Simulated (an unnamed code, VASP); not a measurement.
**Two plane-wave programs on H3CF**

The input INCAR:

```
SYSTEM = H3CF
PREC = Accurate ; ENCUT = 520
EDIFF = 1E-6 ; ISMEAR = 0
SIGMA = 0.1 ; LREAL = .False.
LASPH = .True. ; NELM = 120
ALGO = Normal ; ISIF = 2
LWAVE = .False. ; LCHARG = .False.
LDIPOL = .True. ; IDIPOL = 3
DIPOL = 0.5 0.5 0.645 ; GGA = PE
NBANDS = 15 ; GGA_COMPAT = .False.
NELMDL = -8
```

Contents of KPOINTS:

```
regular mesh
0
Gamma
  3 3 1
  0 0 0
```

POSCAR

```
H3CF
1.0
    6.4315507115      0.0000000000      0.0000000000
    0.0000000000      6.4315507115      0.0000000000
    0.0000000000      0.0000000000     24.2990931216
C F H
1 1 3
Direct
    0.0759856661     -0.2438143412      0.6473575316
    0.2565445568     -0.2501636514      0.6134489679
    0.1302017681     -0.2393475058      0.6901371814
   -0.0113857916     -0.1032092076      0.6364241523
   -0.0148436777     -0.3846192843      0.6388406043
```

Input for the unnamed code:

```yaml
crystal:
  lattice:
    - [6.4315507115, 0.0, 0.0]
    - [0.0, 6.4315507115, 0.0]
    - [0.0, 0.0, 24.2990931216]
  atoms:
    - { symbol: C, position: [0.0759856661, -0.2438143412, 0.6473575316] }
    - { symbol: F, position: [0.2565445568, -0.2501636514, 0.6134489679] }
    - { symbol: H, position: [0.1302017681, -0.2393475058, 0.6901371814] }
    - { symbol: H, position: [-0.0113857916, -0.1032092076, 0.6364241523] }
    - { symbol: H, position: [-0.0148436777, -0.3846192843, 0.6388406043] }
basis:
  ecutwfc: 420
kpoints:
  mp_grid: { grid: [3, 3, 1] }
hamiltonian:
  xc: pbe
scf:
  occupations: { method: gaussian, width: 0.1 }
output:
  forces: true
  eigenvalues: true
  write_density: true
  volumetric_format: npy
efield:
  axis: 3
  dipole_correction: true
  ramp_width: 0.04
```

Alike in both runs: task single point; functional PBE; k mesh 3 × 3 × 1; occupations gaussian, width 0.1 eV; no spin polarisation.

|  | VASP | unnamed code |
| --- | --- | --- |
| version | VASP 6.6.1 | unnamed code |
| potentials or method | VASP PAW PBE potentials, release 64 (C, F, H) | scalar-relativistic, plane waves, PAW |
| plane-wave cutoff (eV) | 520 | 420 |
| valence electrons in the cell | 14 | 14 |

```tsv
	VASP	unnamed code	unnamed code less VASP
gap on the k mesh at the Fermi level (eV)	6.94	6.95	+0.008
least direct gap on the mesh (eV)	6.94	6.95	+0.008
rms of the force components (eV/Å)	0.195	0.291	+0.0954
```

Atom by atom the forces differ by 0.102 eV/Å (rms over components).

Cost of the runs:

|  | unnamed code | VASP |
| --- | --- | --- |
| wall time | 2 s | not given |
| run on | 4 threads | 1 core |
| processor | Intel Xeon 6975P-C (Granite Rapids) | Intel Xeon 8481C |
| launch command | `dft run input.yaml --threads 4 --pin off --max-ram 10240MiB --backend cpu --events-out ev --progress --plain --runs-dir out` | `mpirun -np 1 vasp_std > vasp.out` |

Each time is that of a single run on a host shared with other jobs, which can slow it. A time includes anything else that the run computed. The unnamed code was a development build. These times show the scale of the cost.
